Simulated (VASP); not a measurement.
# Fe: single point with LDA

The system is Fe.

```xyz
1
Lattice="-1.3503 1.3503 1.3503 1.3503 -1.3503 1.3503 1.3503 1.3503 -1.3503" Properties=species:S:1:pos:R:3 pbc="T T T"
Fe    0.0000    0.0000    0.0000
```

```json
{"Program": "VASP 6.6.1", "Task": "single point", "Functional": "LDA", "Potentials or basis": "VASP PAW LDA potentials, release 64 (Fe)", "Cutoff": "520 eV", "k mesh": "17 × 17 × 17", "Occupations": "fermi-dirac, width 0.136057 eV", "Spin": "no spin polarisation", "Dipole correction": "no", "Further INCAR settings": "ALGO = Normal; EDIFF = 1e-07; NBANDS = 10"}
```

```
Pressure               : 0.4 GPa
Band gap on the k mesh : zero (band 4 reaches 8.42 eV, above the bottom of band 5 at 6.20 eV)
```

Levels at points of the mesh, in eV from the Fermi level:
```csv
k point,band 2,band 3,band 4,band 5,band 6,band 7
"(0.00, 0.00, 0.00)",-1.95,-1.95,-1.95,-0.06,-0.06,26.35
```

It used 9 s of CPU time on 1 thread of Intel Xeon 6975P-C, on a shared host.

Caveat: the run has no spin polarisation. Spin polarisation is off, so any magnetic state and its effect on volume and gap are missing.
